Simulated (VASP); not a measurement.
Wanted: the native input for a VASP 6.6.1 run.

| Item | Value |
| --- | --- |
| Task | single point |
| Functional | r2SCAN |
| Potentials or basis | VASP PAW PBE potentials, release 64 (Zr_sv, S) |
| Cutoff | 520 eV |
| k mesh | 1 × 1 × 14 |
| Occupations | gaussian, width 0.05 eV |
| Spin | collinear spin |
| Starting moments | [1.5, 0.5] μB |
| Dipole correction | no |
| Further INCAR settings | ALGO = Normal; EDIFF = 1e-06; NBANDS = 20 |

System: ZrS, a wire with vacuum.

```
Zr S
1.0
     9.00000    0.00000    0.00000
     0.00000    9.30000    0.00000
     0.00000    0.00000    4.70244
Zr S
1 1
Direct
  0.50000 0.50000 0.00000
  0.50000 0.50000 0.46500
```

One way to write it, as run:

POSCAR

```
ZrS
1.0
    9.0000000000      0.0000000000      0.0000000000
    0.0000000000      9.3000000000      0.0000000000
    0.0000000000      0.0000000000      4.7024361069
Zr S
1 1
Direct
    0.5000000000      0.5000000000      0.0000000000
    0.5000000000      0.5000000000      0.4650000000
```

INCAR.step1

```
SYSTEM = ZrS
PREC = Accurate
ENCUT = 520
ISMEAR = 0
SIGMA = 0.05
LREAL = .FALSE.
LASPH = .TRUE.
NELM = 150
ISPIN = 2
MAGMOM = 1.5 0.5
LMAXMIX = 4
NBANDS = 20
GGA = PE
ALGO = Normal
EDIFF = 1E-4
LWAVE = .TRUE.
LCHARG = .FALSE.
```

INCAR.step2

```
SYSTEM = ZrS
PREC = Accurate
ENCUT = 520
EDIFF = 1E-6
ISMEAR = 0
SIGMA = 0.05
LREAL = .FALSE.
LASPH = .TRUE.
NELM = 150
ALGO = Normal
ISIF = 2
LWAVE = .FALSE.
LCHARG = .FALSE.
ISPIN = 2
MAGMOM = 1.5 0.5
LORBIT = 11
LMAXMIX = 4
METAGGA = R2SCAN
LMIXTAU = .TRUE.
NBANDS = 20
ISTART = 1
```

KPOINTS

```
Automatic mesh
0
G
  1 1 14
  0 0 0
```

Potentials or basis: VASP PAW PBE potentials, release 64 (Zr_sv, S).

Launch:

```console
$ cat potpaw_PBE.64/Zr_sv/POTCAR potpaw_PBE.64/S/POTCAR > POTCAR
$ cp INCAR.step1 INCAR
$ mpirun -np 1 vasp_std > vasp.out
$ cp INCAR.step2 INCAR
$ mpirun -np 1 vasp_std > vasp.out
```

It gave:

| Item | Value |
| --- | --- |
| Largest force | 3.192 eV/Å |
| Band gap on the k mesh | 0.85 eV (least direct gap 0.97 eV) |
| Net moment | 1.99 μB per cell |
| Site moments | Zr +1.10; S -0.06 μB |
| Valence electrons inside the program's atomic spheres | Zr 9.82; S 3.86 |

Caveat: the PAW data sets were made with another functional, which shifts forces and pressure a little.

Wall time 28 min on 1 thread of Intel Xeon 8259CL (shared host), peak memory 0.69 GiB.
